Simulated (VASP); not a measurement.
# HfO2 (Fm-3m) in VASP: single point with LDA

Aim: the single point of HfO2 with LDA.

All numbers are computed with VASP 6.6.1; they aren't measurements. Logs are shortened: lines on timing, memory, paths and dates and some standing lists are left out, and cuts for length are marked.

**1. The cell of the first run**

It takes space group Fm-3m (No. 225, cubic). Conventional cell: a = 5.002 Å, b = 5.002 Å, c = 5.002 Å, α = 90.00°, β = 90.00°, γ = 90.00°. Within 2.9 Å of Hf (site symmetry m-3m) lie 8 O at 2.17 Å. Within 2.9 Å of O (site symmetry -43m) lie 4 Hf at 2.17 Å and 6 O at 2.50 Å.

**2. Single point, LDA**

INCAR reads:

```
ALGO = Normal ; EDIFF = 1E-6
ENCUT = 600 ; GGA = CA
GGA_COMPAT = False ; ISIF = 2
ISMEAR = 0 ; LASPH = True
LCHARG = False ; LREAL = False
LWAVE = False ; NBANDS = 18
NELM = 120 ; PREC = Accurate
SIGMA = 0.02
```

KPOINTS reads:

```
k-points
0
Gamma
  8 8 8
```

POSCAR reads:

```
HfO2
1.0
    0.0000000000      2.5008846583      2.5008846583
    2.5008846583      0.0000000000      2.5008846583
    2.5008846583      2.5008846583      0.0000000000
Hf O
1 2
Direct
    0.0000000000      0.0000000000      0.0000000000
    0.2500000000      0.2500000000      0.2500000000
    0.7500000000      0.7500000000      0.7500000000
```

Potentials or basis: VASP PAW LDA potentials, release 64 (Hf_pv, O).

Launch:

```console
cat potpaw_LDA.64/Hf_pv/POTCAR potpaw_LDA.64/O/POTCAR > POTCAR
mpirun -np 1 vasp_std > vasp.out
```

OUTCAR:

```text
EDIFF = 1E-6
   ENCUT = 600
   GGA = CA
   ISIF = 2
   ISMEAR = 0
   LASPH = True
   LREAL = False
   NELM = 120
   PREC = Accurate

 ion  position               nearest neighbor table
   1  0.000  0.000  0.000-   3 2.17   3 2.17   3 2.17   2 2.17   3 2.17   2 2.17   2 2.17   2 2.17

   2  0.250  0.250  0.250-   1 2.17   1 2.17   1 2.17   1 2.17
   3  0.750  0.750  0.750-   1 2.17   1 2.17   1 2.17   1 2.17

  LATTYP: Found a face centered cubic cell.
 ALAT       =     5.0017693166

  Lattice vectors:

 A1 = (   0.0000000000,   2.5008846583,   2.5008846583)
 A2 = (   2.5008846583,   0.0000000000,   2.5008846583)
 A3 = (   2.5008846583,   2.5008846583,   0.0000000000)

Analysis of symmetry for initial positions (statically):
=====================================================================
 Subroutine PRICEL returns:
 Original cell was already a primitive cell.

 Routine SETGRP: Setting up the symmetry group for a
 face centered cubic supercell.

 Subroutine GETGRP returns: Found 48 space group operations
 (whereof 48 operations were pure point group operations)
 out of a pool of 48 trial point group operations.

The static configuration has the point symmetry O_h .

Analysis of symmetry for dynamics (positions and initial velocities):
=====================================================================
 Subroutine PRICEL returns:
 Original cell was already a primitive cell.

 Routine SETGRP: Setting up the symmetry group for a
 face centered cubic supercell.

 Subroutine GETGRP returns: Found 48 space group operations
 (whereof 48 operations were pure point group operations)
 out of a pool of 48 trial point group operations.

The dynamic configuration has the point symmetry O_h .

 Subroutine INISYM returns: Found 48 space group operations
 (whereof 48 operations are pure point group operations),
 and found     1 'primitive' translations

----------------------------------------------------------------------------------------

                                     Primitive cell

  volume of cell :      31.2832

  direct lattice vectors                    reciprocal lattice vectors
     0.000000000  2.500884658  2.500884658    -0.199929252  0.199929252  0.199929252
     2.500884658  0.000000000  2.500884658     0.199929252 -0.199929252  0.199929252
     2.500884658  2.500884658  0.000000000     0.199929252  0.199929252 -0.199929252

  length of vectors
     3.536785002  3.536785002  3.536785002     0.346287623  0.346287623  0.346287623

  position of ions in fractional coordinates (direct lattice)
     0.000000000  0.000000000  0.000000000
     0.250000000  0.250000000  0.250000000
     0.750000000  0.750000000  0.750000000

  ion indices of the primitive-cell ions
   primitive index   ion index
                 1           1
                 2           2
                 3           3

----------------------------------------------------------------------------------------

 KPOINTS: k-points

Automatic generation of k-mesh.
 Grid dimensions read from file:
 generate k-points for:    8    8    8

 Generating k-lattice:

  Cartesian coordinates                     Fractional coordinates (reciprocal lattice)
    -0.024991157  0.024991157  0.024991157     0.125000000  0.000000000  0.000000000
     0.024991157 -0.024991157  0.024991157     0.000000000  0.125000000  0.000000000
     0.024991157  0.024991157 -0.024991157     0.000000000  0.000000000  0.125000000

  Length of vectors
     0.043285953  0.043285953  0.043285953

  Shift w.r.t. Gamma in fractional coordinates (k-lattice)
     0.000000000  0.000000000  0.000000000

 Subroutine IBZKPT returns following result:
 ===========================================

 Found     29 irreducible k-points:

 Following reciprocal coordinates:
            Coordinates               Weight
  0.000000  0.000000  0.000000      1.000000
  0.125000  0.000000  0.000000      8.000000
  0.250000  0.000000  0.000000      8.000000
  0.375000  0.000000  0.000000      8.000000
  0.500000  0.000000  0.000000      4.000000
  0.125000  0.125000  0.000000      6.000000
[... 16 lines left out ...]
  0.500000  0.250000  0.125000     48.000000
 -0.375000  0.250000  0.125000     24.000000
 [... further k-points ...]
   k-points           NKPTS =     29   k-points in BZ     NKDIM =     29   number of bands    NBANDS=     18
   number of dos      NEDOS =    301   number of ions     NIONS =      3
   total plane-waves  NPLWV =  21952
   dimension x,y,z NGX =    28 NGY =   28 NGZ =   28
   dimension x,y,z NGXF=    56 NGYF=   56 NGZF=   56
   ions per type =               1   2
   NGX,Y,Z   is equivalent  to a cutoff of  13.16, 13.16, 13.16 a.u.
   NGXF,Y,Z  is equivalent  to a cutoff of  26.32, 26.32, 26.32 a.u.
 SYSTEM =  unknown system
   PREC   = accura    normal or accurate (medium, high low for compatibility)
   ISTART =      0    job   : 0-new  1-cont  2-samecut
   ICHARG =      2    charge: 1-file 2-atom 10-const
   ISPIN  =      1    spin polarized calculation?
   LNONCOLLINEAR =      F non collinear calculations
   LSORBIT =      F    spin-orbit coupling
   LASPH  =      T    aspherical Exc in radial PAW
   ENCUT  =  600.0 eV  44.10 Ry    6.64 a.u.   7.06  7.06  7.06*2*pi/ulx,y,z
   NELM   =    120;   NELMIN=  2; NELMDL= -5     # of ELM steps
   EDIFF  = 0.1E-05   stopping-criterion for ELM
   LREAL  =      F    real-space projection
   EDIFFG = 0.1E-04   stopping-criterion for IOM
   NSW    =      0    number of steps for IOM
   IBRION =     -1    ionic relax: 0-MD 1-quasi-New 2-CG
   NFREE  =      0    steps in history (QN), initial steepest desc. (CG)
   ISIF   =      2    stress and relaxation
   ISYM   =      2    0-nonsym 1-usesym 2-fastsym
   POTIM  = 0.5000    time-step for ionic-motion
   TEBEG  =    0.0;   TEEND  =   0.0 temperature during run
   PSTRESS=    0.0 pullay stress
   NELECT =      22.0000    total number of electrons
   NUPDOWN=      -1.0000    fix difference up-down
   EMIN   =  10.00;   EMAX   =-10.00  energy-range for DOS
   EFERMI =   0.00;   METHOD = LEGACY
   ISMEAR =     0;   SIGMA  =   0.02  broadening in eV -4-tet -1-fermi 0-gaus
   EFERMI_NEDOS =   21; number of points for ismear=-14 and -15
   IALGO  =     38    algorithm
   IMIX   =      4    mixing-type and parameters
     AMIX     =   0.40;   BMIX     =  1.00
     AMIX_MAG =   1.60;   BMIX_MAG =  1.00
  volume/ion in A,a.u.               =      10.43        70.37
  Fermi-wavevector in a.u.,A,eV,Ry     =   1.455835  2.751129 28.836931  2.119455
  Thomas-Fermi vector in A             =   2.572823
   LORBIT       =      0    0 simple, 1 ext, 2 COOP (PROOUT), +10 PAW based schemes
   GGA     = CA    functional components
   LHFCALC =     F    Hartree Fock is set to
   AEXX    =    0.0000 exact exchange contribution
   IVDW    =     0    specifies the selected vdW correction
   LEPSILON=     F    determine dielectric tensor
   LRPA    =     F    only Hartree local field effects (RPA)
 non-spin polarized calculation
 Gauss-broadening in eV      SIGMA  =   0.02
  energy-cutoff  :      600.00
  volume of cell :       31.28
 maximum number of plane-waves:      1056
   NGX = 15   NGY = 15   NGZ = 15

 number of electron      22.0000000 magnetization

 Free energy of the ion-electron system (eV)
  ---------------------------------------------------
  ext. energy  EPLUGINS =         0.00000000
  ---------------------------------------------------
  free energy    TOTEN  =       -33.07377637 eV

  energy without entropy =      -33.07377637  energy(sigma->0) =      -33.07377637

 E-fermi :   4.5950     XC(G=0): -12.5262

 val. band max:        4.4136080657   @ k =   0.5000   0.5000   0.0000
 cond. band min:       8.1159596738   @ k =   0.5000   0.5000   0.0000
 fundamental gap:      3.7023516081
 Fermi energy:         4.5950288007

 k-point     1 :       0.0000    0.0000    0.0000
  band No.  band energies     occupation
      1     -24.8993      2.00000
      2     -24.8993      2.00000
      3     -24.8993      2.00000
      4     -14.3195      2.00000
      5     -10.9473      2.00000
      6      -1.2501      2.00000
[... 10 lines left out ...]
     17      15.2999      0.00000
     18      17.2680      0.00000

 k-point     2 :       0.1250    0.0000    0.0000
  band No.  band energies     occupation
      1     -24.9848      2.00000
      2     -24.9085      2.00000
      3     -24.9085      2.00000
      4     -14.0810      2.00000
      5     -11.1460      2.00000
      6      -1.0897      2.00000
[... 10 lines left out ...]
     17      15.0019      0.00000
     18      17.2501      0.00000

 k-point     3 :       0.2500    0.0000    0.0000
  band No.  band energies     occupation
      1     -25.1813      2.00000
      2     -24.9305      2.00000
      3     -24.9305      2.00000
      4     -13.5252      2.00000
      5     -11.5287      2.00000
      6      -0.6980      2.00000
[... 10 lines left out ...]
     17      14.4813      0.00000
     18      17.1677      0.00000

 k-point     4 :       0.3750    0.0000    0.0000
  band No.  band energies     occupation
      1     -25.3656      2.00000
      2     -24.9523      2.00000
      3     -24.9523      2.00000
      4     -13.0819      2.00000
      5     -11.6998      2.00000
      6      -0.3192      2.00000
[... 375 lines left out ...]
      4     -13.0362      2.00000
      5     -11.8229      2.00000
      6      -0.6758      2.00000
[... 10 lines left out ...]
     17      14.5587      0.00000
     18      17.2334      0.00000

 k-point    23 :       0.5000    0.2500    0.1250
  band No.  band energies     occupation
      1     -25.3303      2.00000
      2     -25.0895      2.00000
      3     -24.9838      2.00000
      4     -12.6221      2.00000
      5     -11.9576      2.00000
      6      -0.6888      2.00000
[... 10 lines left out ...]
     17      15.3470      0.00000
     18      17.2227      0.00000

 k-point    24 :      -0.3750    0.2500    0.1250
  band No.  band energies     occupation
      1     -25.3654      2.00000
      2     -25.1171      2.00000
      3     -24.9962      2.00000
      4     -12.5544      2.00000
      5     -11.8875      2.00000
      6      -0.6922      2.00000
[... 10 lines left out ...]
     17      15.4352      0.00000
     18      17.2191      0.00000

 [... further k-points ...]

------------------------ aborting loop because EDIFF is reached ----------------------------------------

  FORCE on cell =-STRESS in cart. coord.  units (eV):
  Direction    XX          YY          ZZ          XY          YZ          ZX
  --------------------------------------------------------------------------------------
  -------------------------------------------------------------------------------------
  Total       -0.7103047     -0.7103047     -0.7103047      0.0000000      0.0000000     -0.0000000
  in kB      -36.3784578    -36.3784578    -36.3784578      0.0000000      0.0000000     -0.0000000
  external PRESSURE =     -36.3784578 kB  Pullay stress =       0.0000000 kB

 VOLUME and BASIS-vectors are now :
 -----------------------------------------------------------------------------
  energy-cutoff  :      600.00
  volume of cell :       31.28
      direct lattice vectors                 reciprocal lattice vectors
     0.000000000  2.500884658  2.500884658    -0.199929252  0.199929252  0.199929252
     2.500884658  0.000000000  2.500884658     0.199929252 -0.199929252  0.199929252
     2.500884658  2.500884658  0.000000000     0.199929252  0.199929252 -0.199929252

 POSITION                                       TOTAL-FORCE (eV/Angst)
 -----------------------------------------------------------------------------------
      0.00000      0.00000      0.00000         0.000000     -0.000000      0.000000
      1.25044      1.25044      1.25044         0.000000      0.000000     -0.000000
      3.75133      3.75133      3.75133        -0.000000     -0.000000     -0.000000
 -----------------------------------------------------------------------------------
    total drift:                                0.000000      0.000000      0.000000

  FREE ENERGIE OF THE ION-ELECTRON SYSTEM (eV)
  ---------------------------------------------------
  free  energy   TOTEN  =       -33.0737763660 eV

  energy  without entropy=      -33.0737763660  energy(sigma->0) =      -33.07377637
```

It took 11 s on 1 thread of Intel Xeon 8481C, shared host; peak memory 0.15 GiB.

What came out:

```yaml
Free_energy: -33.0738 eV
Pressure: -3.6 GPa
Band_gap_on_the_k_mesh: 3.70 eV
```

Caveat: the cell stands under tension; spin-orbit coupling is left out, which moves the levels of the heavy elements. A k mesh can miss the band edges.
